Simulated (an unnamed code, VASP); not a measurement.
# Two plane-wave programs on HfS2

```
Hf S
1.0
     3.61800    0.00000    0.00000
    -1.80900    3.13328    0.00000
     0.00000    0.00000   32.00000
Hf S
1 2
Direct
  0.00000 0.00000 0.50000
  0.33333 0.66667 0.54312
  0.66667 0.33333 0.45687
```

Alike in both runs: task single point; functional PBE; dispersion D3(BJ); k mesh 9 × 9 × 1; occupations gaussian, width 0.02 eV; no spin polarisation.

```csv
,VASP,unnamed code
version,VASP 6.6.1,unnamed code
potentials or method,"VASP PAW PBE potentials, release 64 (Hf_pv, S), cutoff 400 eV","scalar-relativistic, plane waves, PAW"
valence electrons in the cell,22,38
```

```csv
,VASP,unnamed code,unnamed code less VASP
gap on the k mesh at the Fermi level (eV),1.47,1.44,-0.021
least direct gap on the mesh (eV),2.08,2.06,-0.029
rms of the force components (eV/Å),0.416,0.447,+0.0302
```

Atom by atom the forces differ by 0.030 eV/Å (rms over components). VASP's potentials hold 22 valence electrons a cell and the unnamed code's 38, so a difference there can come from the potentials and not from the codes.

Spin-orbit coupling is off throughout.

Cost of the runs:

|  | VASP | unnamed code |
| --- | --- | --- |
| wall time | not given | 6.7 s |
| run on | 1 core | 1 thread |
| processor | Intel Xeon 6975P-C | Arm Neoverse V2 |
| launch command | `mpirun -np 1 vasp_std > vasp.out` | `dft run input.yaml --threads 1 --pin off --max-ram 3072MiB --backend cpu --events-out ev --progress --plain --runs-dir out` |

Each run was timed once on a host shared with other jobs, which can slow it. A time includes anything else that the run computed. The unnamed code was a development build.
